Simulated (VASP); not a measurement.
# SnTe (I4/mmm) in VASP: single point with r2SCAN

Aim: the single point of SnTe with r2SCAN.

All numbers are computed with VASP 6.6.1; they aren't measurements. Logs are shortened: lines on timing, memory, paths and dates and some standing lists are left out, and cuts for length are marked.

## Step 1: The cell of the first run

The typed cell holds 4 atoms: a = 4.444 Å, b = 4.444 Å, c = 6.296 Å, α = 90.00°, β = 90.00°, γ = 90.00°.

## Step 2: Single point, r2SCAN

Input file POSCAR:

```
SnTe
1.0
    3.1422500000      3.1422500000      0.0000000000
   -3.1422500000      3.1422500000      0.0000000000
    0.0000000000      0.0000000000      6.2960330000
Te Sn
2 2
Direct
    0.5000000000      0.5000000000      0.0000000000
    0.0000000000      0.0000000000      0.5000000000
    0.0000000000      0.0000000000      0.0000000000
    0.5000000000      0.5000000000      0.5000000000
```

Input file INCAR.step1:

```
SYSTEM = SnTe
ALGO = Normal
EDIFF = 1E-5
ENCUT = 440
GGA = PE
GGA_COMPAT = .False.
ISMEAR = -1
LASPH = .True.
LCHARG = .False.
LREAL = .False.
LWAVE = .True.
NBANDS = 28
NELM = 120
PREC = Accurate
SIGMA = 0.05
```

Input file INCAR.step2:

```
SYSTEM = SnTe
ALGO = Normal
EDIFF = 1E-6
ENCUT = 440
GGA_COMPAT = .False.
ISIF = 2
ISMEAR = -1
ISTART = 1
LASPH = .True.
LCHARG = .False.
LMIXTAU = .True.
LREAL = .False.
LWAVE = .False.
METAGGA = R2SCAN
NBANDS = 28
NELM = 120
PREC = Accurate
SIGMA = 0.05
```

Input file KPOINTS:

```
k-points
0
Gamma
  4 4 2
  0 0 0
```

Potentials or basis: VASP PAW PBE potentials, release 64 (Te, Sn_d).

Command:

```sh
> cat potpaw_PBE.64/Te/POTCAR potpaw_PBE.64/Sn_d/POTCAR > POTCAR
> cp INCAR.step1 INCAR
> mpirun -np 1 vasp_std > vasp.out
> cp INCAR.step2 INCAR
> mpirun -np 1 vasp_std > vasp.out
```

OUTCAR:

```text
SYSTEM = SnTe
   EDIFF = 1E-6
   ENCUT = 440
   ISIF = 2
   ISMEAR = -1
   ISTART = 1
   LASPH = .True.
   LREAL = .False.
   METAGGA = R2SCAN
   NELM = 120
   PREC = Accurate

 ion  position               nearest neighbor table
   1  0.500  0.500  0.000-   3 3.14   3 3.14   3 3.14   3 3.14   4 3.15   4 3.15
   2  0.000  0.000  0.500-   4 3.14   4 3.14   4 3.14   4 3.14   3 3.15   3 3.15
   3  0.000  0.000  0.000-   1 3.14   1 3.14   1 3.14   1 3.14   2 3.15   2 3.15
   4  0.500  0.500  0.500-   2 3.14   2 3.14   2 3.14   2 3.14   1 3.15   1 3.15

  LATTYP: Found a simple tetragonal cell.
 ALAT       =     4.4438125664
 C/A-ratio  =     1.4168088564

  Lattice vectors:

 A1 = (   3.1422500000,   3.1422500000,   0.0000000000)
 A2 = (  -3.1422500000,   3.1422500000,   0.0000000000)
 A3 = (   0.0000000000,   0.0000000000,   6.2960330000)

Analysis of symmetry for initial positions (statically):
=====================================================================
 Subroutine PRICEL returns following result:

  LATTYP: Found a body centered tetragonal cell.
 ALAT       =     4.4438125664
 C/A-ratio  =     1.4168088564

  Lattice vectors:

 A1 = (   3.1422500000,   0.0000000000,  -3.1480165000)
 A2 = (  -3.1422500000,   0.0000000000,  -3.1480165000)
 A3 = (   0.0000000000,   3.1422500000,   3.1480165000)

   2 primitive cells build up your supercell.

 Routine SETGRP: Setting up the symmetry group for a
 simple tetragonal supercell.

 Subroutine GETGRP returns: Found 16 space group operations
 (whereof 16 operations were pure point group operations)
 out of a pool of 16 trial point group operations.

The static configuration has the point symmetry D_4h.

Analysis of symmetry for dynamics (positions and initial velocities):
=====================================================================
 Subroutine PRICEL returns following result:

  LATTYP: Found a body centered tetragonal cell.
 ALAT       =     4.4438125664
 C/A-ratio  =     1.4168088564

  Lattice vectors:

 A1 = (   3.1422500000,   0.0000000000,  -3.1480165000)
 A2 = (  -3.1422500000,   0.0000000000,  -3.1480165000)
 A3 = (   0.0000000000,   3.1422500000,   3.1480165000)

   2 primitive cells build up your supercell.

 Routine SETGRP: Setting up the symmetry group for a
 simple tetragonal supercell.

 Subroutine GETGRP returns: Found 16 space group operations
 (whereof 16 operations were pure point group operations)
 out of a pool of 16 trial point group operations.

The dynamic configuration has the point symmetry D_4h.

 Subroutine INISYM returns: Found 16 space group operations
 (whereof 16 operations are pure point group operations),
 and found     2 'primitive' translations

----------------------------------------------------------------------------------------

                                     Primitive cell

  volume of cell :      62.1654

  direct lattice vectors                    reciprocal lattice vectors
     3.142250000  0.000000000 -3.148016500     0.159121649  0.159121649 -0.158830171
    -3.142250000  0.000000000 -3.148016500    -0.159121649  0.159121649 -0.158830171
     0.000000000  3.142250000  3.148016500     0.000000000  0.318243297  0.000000000

  length of vectors
     4.447891967  4.447891967  4.447891967     0.275438598  0.275438598  0.318243297

  position of ions in fractional coordinates (direct lattice)
     0.500000000  0.500000000  0.000000000
     0.000000000  0.000000000  0.000000000

  ion indices of the primitive-cell ions
   primitive index   ion index
                 1           1
                 2           4

----------------------------------------------------------------------------------------

 KPOINTS: k-points

Automatic generation of k-mesh.
 Grid dimensions read from file:
 generate k-points for:    4    4    2

 Generating k-lattice:

  Cartesian coordinates                     Fractional coordinates (reciprocal lattice)
     0.039780412  0.039780412  0.000000000     0.250000000  0.000000000  0.000000000
    -0.039780412  0.039780412  0.000000000     0.000000000  0.250000000  0.000000000
     0.000000000  0.000000000  0.079415086     0.000000000  0.000000000  0.500000000

  Length of vectors
     0.056257998  0.056257998  0.079415086

  Shift w.r.t. Gamma in fractional coordinates (k-lattice)
     0.000000000  0.000000000  0.000000000

 Subroutine IBZKPT returns following result:
 ===========================================

 Found     12 irreducible k-points:

 Following reciprocal coordinates:
            Coordinates               Weight
  0.000000  0.000000  0.000000      1.000000
  0.250000  0.000000  0.000000      4.000000
  0.500000  0.000000  0.000000      2.000000
  0.250000  0.250000  0.000000      4.000000
  0.500000  0.250000  0.000000      4.000000
  0.500000  0.500000  0.000000      1.000000
  0.000000  0.000000  0.500000      1.000000
  0.250000  0.000000  0.500000      4.000000
  0.500000  0.000000  0.500000      2.000000
  0.250000  0.250000  0.500000      4.000000
  0.500000  0.250000  0.500000      4.000000
  0.500000  0.500000  0.500000      1.000000
   k-points           NKPTS =     12   k-points in BZ     NKDIM =     12   number of bands    NBANDS=     28
   number of dos      NEDOS =    301   number of ions     NIONS =      4
   total plane-waves  NPLWV =  43200
   dimension x,y,z NGX =    30 NGY =   30 NGZ =   48
   dimension x,y,z NGXF=    60 NGYF=   60 NGZF=   96
   ions per type =               2   2
   NGX,Y,Z   is equivalent  to a cutoff of  11.22, 11.22, 12.67 a.u.
   NGXF,Y,Z  is equivalent  to a cutoff of  22.45, 22.45, 25.35 a.u.
 SYSTEM =  SnTe
   PREC   = accura    normal or accurate (medium, high low for compatibility)
   ISTART =      1    job   : 0-new  1-cont  2-samecut
   ICHARG =      0    charge: 1-file 2-atom 10-const
   ISPIN  =      1    spin polarized calculation?
   LNONCOLLINEAR =      F non collinear calculations
   LSORBIT =      F    spin-orbit coupling
   LASPH  =      T    aspherical Exc in radial PAW
   ENCUT  =  440.0 eV  32.34 Ry    5.69 a.u.   7.60  7.60 10.77*2*pi/ulx,y,z
   NELM   =    120;   NELMIN=  2; NELMDL=  0     # of ELM steps
   EDIFF  = 0.1E-05   stopping-criterion for ELM
   LREAL  =      F    real-space projection
   EDIFFG = 0.1E-04   stopping-criterion for IOM
   NSW    =      0    number of steps for IOM
   IBRION =     -1    ionic relax: 0-MD 1-quasi-New 2-CG
   NFREE  =      0    steps in history (QN), initial steepest desc. (CG)
   ISIF   =      2    stress and relaxation
   ISYM   =      2    0-nonsym 1-usesym 2-fastsym
   POTIM  = 0.5000    time-step for ionic-motion
   TEBEG  =    0.0;   TEEND  =   0.0 temperature during run
   PSTRESS=    0.0 pullay stress
   NELECT =      40.0000    total number of electrons
   NUPDOWN=      -1.0000    fix difference up-down
   EMIN   =  10.00;   EMAX   =-10.00  energy-range for DOS
   EFERMI =   0.00;   METHOD = LEGACY
   ISMEAR =    -1;   SIGMA  =   0.05  broadening in eV -4-tet -1-fermi 0-gaus
   EFERMI_NEDOS =   21; number of points for ismear=-14 and -15
   IALGO  =     38    algorithm
   IMIX   =      4    mixing-type and parameters
     AMIX     =   0.40;   BMIX     =  1.00
     AMIX_MAG =   1.60;   BMIX_MAG =  1.00
  volume/ion in A,a.u.               =      31.08       209.76
  Fermi-wavevector in a.u.,A,eV,Ry     =   1.121765  2.119829 17.120992  1.258357
  Thomas-Fermi vector in A             =   2.258421
   LORBIT       =      0    0 simple, 1 ext, 2 COOP (PROOUT), +10 PAW based schemes
   METAGGA = R2SCAN    functional components
   LHFCALC =     F    Hartree Fock is set to
   AEXX    =    0.0000 exact exchange contribution
   IVDW    =     0    specifies the selected vdW correction
   LEPSILON=     F    determine dielectric tensor
   LRPA    =     F    only Hartree local field effects (RPA)
 non-spin polarized calculation
  energy-cutoff  :      440.00
  volume of cell :      124.33
 maximum number of plane-waves:      2632
   NGX = 15   NGY = 15   NGZ = 21

 number of electron      39.9999958 magnetization

 Free energy of the ion-electron system (eV)
  ---------------------------------------------------
  ext. energy  EPLUGINS =         0.00000000
  ---------------------------------------------------
  free energy    TOTEN  =      -100.87793916 eV

  energy without entropy =     -100.85630754  energy(sigma->0) =     -100.86712335

 E-fermi :   7.1961     XC(G=0): -10.1017

 val. band max:        6.1046142674   @ k =   0.2500   0.0000   0.0000
 cond. band min:       7.1984587082   @ k =   0.5000   0.0000   0.5000
 fundamental gap:      1.0938444408
 Fermi energy:         7.1960768395

 k-point     1 :       0.0000    0.0000    0.0000
  band No.  band energies     occupation
      1     -15.7663      2.00000
      2     -15.7455      2.00000
      3     -15.7248      2.00000
      4     -15.7248      2.00000
      5     -15.7133      2.00000
      6     -15.7133      2.00000
[... 20 lines left out ...]
     27      12.0501      0.00000
     28      12.2519      0.00000

 k-point     2 :       0.2500    0.0000    0.0000
  band No.  band energies     occupation
      1     -15.7609      2.00000
      2     -15.7462      2.00000
      3     -15.7244      2.00000
      4     -15.7231      2.00000
      5     -15.7163      2.00000
      6     -15.7149      2.00000
[... 20 lines left out ...]
     27      12.0145      0.00000
     28      12.4769      0.00000

 k-point     3 :       0.5000    0.0000    0.0000
  band No.  band energies     occupation
      1     -15.7513      2.00000
      2     -15.7513      2.00000
      3     -15.7216      2.00000
      4     -15.7216      2.00000
      5     -15.7189      2.00000
      6     -15.7189      2.00000
[... 20 lines left out ...]
     27      13.2965      0.00000
     28      13.2965      0.00000

 k-point     4 :       0.2500    0.2500    0.0000
  band No.  band energies     occupation
      1     -15.7571      2.00000
      2     -15.7467      2.00000
      3     -15.7268      2.00000
      4     -15.7213      2.00000
      5     -15.7193      2.00000
      6     -15.7134      2.00000
[... 206 lines left out ...]
     27      13.3030      0.00000
     28      13.3030      0.00000

 k-point    11 :       0.5000    0.2500    0.5000
  band No.  band energies     occupation
      1     -15.7483      2.00000
      2     -15.7483      2.00000
      3     -15.7225      2.00000
      4     -15.7225      2.00000
      5     -15.7214      2.00000
      6     -15.7214      2.00000
[... 20 lines left out ...]
     27      13.3680      0.00000
     28      13.3680      0.00000

 k-point    12 :       0.5000    0.5000    0.5000
  band No.  band energies     occupation
      1     -15.7460      2.00000
      2     -15.7460      2.00000
      3     -15.7213      2.00000
      4     -15.7213      2.00000
      5     -15.7213      2.00000
      6     -15.7213      2.00000
[... 20 lines left out ...]
     27      13.4537      0.00000
     28      13.4537      0.00000

------------------------ aborting loop because EDIFF is reached ----------------------------------------

  FORCE on cell =-STRESS in cart. coord.  units (eV):
  Direction    XX          YY          ZZ          XY          YZ          ZX
  --------------------------------------------------------------------------------------
  -------------------------------------------------------------------------------------
  Total        0.1081887      0.1081887      4.7928745      0.0000000      0.0000000      0.0000000
  in kB        1.3941639      1.3941639     61.7629714      0.0000000      0.0000000      0.0000000
  external PRESSURE =      21.5170997 kB  Pullay stress =       0.0000000 kB

 VOLUME and BASIS-vectors are now :
 -----------------------------------------------------------------------------
  energy-cutoff  :      440.00
  volume of cell :      124.33
      direct lattice vectors                 reciprocal lattice vectors
     3.142250000  3.142250000  0.000000000     0.159121649  0.159121649  0.000000000
    -3.142250000  3.142250000  0.000000000    -0.159121649  0.159121649  0.000000000
     0.000000000  0.000000000  6.296033000     0.000000000  0.000000000  0.158830171

 POSITION                                       TOTAL-FORCE (eV/Angst)
 -----------------------------------------------------------------------------------
      0.00000      3.14225      0.00000         0.000000      0.000000     -0.000000
      0.00000      0.00000      3.14802        -0.000000     -0.000000     -0.000000
      0.00000      0.00000      0.00000         0.000000     -0.000000     -0.000000
      0.00000      3.14225      3.14802        -0.000000      0.000000      0.000000
 -----------------------------------------------------------------------------------
    total drift:                               -0.000000      0.000000      0.000000

  FREE ENERGIE OF THE ION-ELECTRON SYSTEM (eV)
  ---------------------------------------------------
  free  energy   TOTEN  =      -100.8779391562 eV

  energy  without entropy=     -100.8563075393  energy(sigma->0) =     -100.86712335
```

Wall time 4 min (1 thread of Intel Xeon 8481C, shared host); peak memory 0.21 GiB.

What came out:

```yaml
Free_energy: -100.8779 eV
Pressure: 2.2 GPa
Band_gap_on_the_k_mesh: 0.01 eV
```

Stress tensor (GPa, compression positive):
```
0.14 0.00 0.00
0.00 0.14 0.00
0.00 0.00 6.18
```

Levels at points of the mesh, in eV from the valence-band top:
```csv
k point,band 18,band 19,band 20,band 21,band 22,band 23
"(0.00, 0.00, 0.00)",-2.60,-2.60,-2.59,2.20,3.31,3.36
"(0.50, 0.00, 0.00)",-2.41,-1.20,-1.20,0.71,0.71,1.16
"(0.50, 0.50, 0.00)",-4.26,-4.25,-4.25,2.19,2.19,5.01
"(0.00, 0.00, 0.50)",-3.54,-2.38,-2.38,2.00,2.00,3.05
"(0.50, 0.00, 0.50)",-2.21,0.00,0.00,0.01,0.01,0.15
"(0.50, 0.50, 0.50)",-5.36,-1.15,-1.15,0.73,0.73,4.74
```

Caveat: the k points lie up to 0.50 Å⁻¹ apart; the smearing spreads over this small gap; semilocal functionals underestimate gaps, and a narrow one can read as zero; the PAW data sets were made with another functional, which shifts forces and pressure a little; spin-orbit coupling is left out, which moves the levels of the heavy elements.

The gap in the log of VASP goes by the Fermi energy; the results here count the filled bands.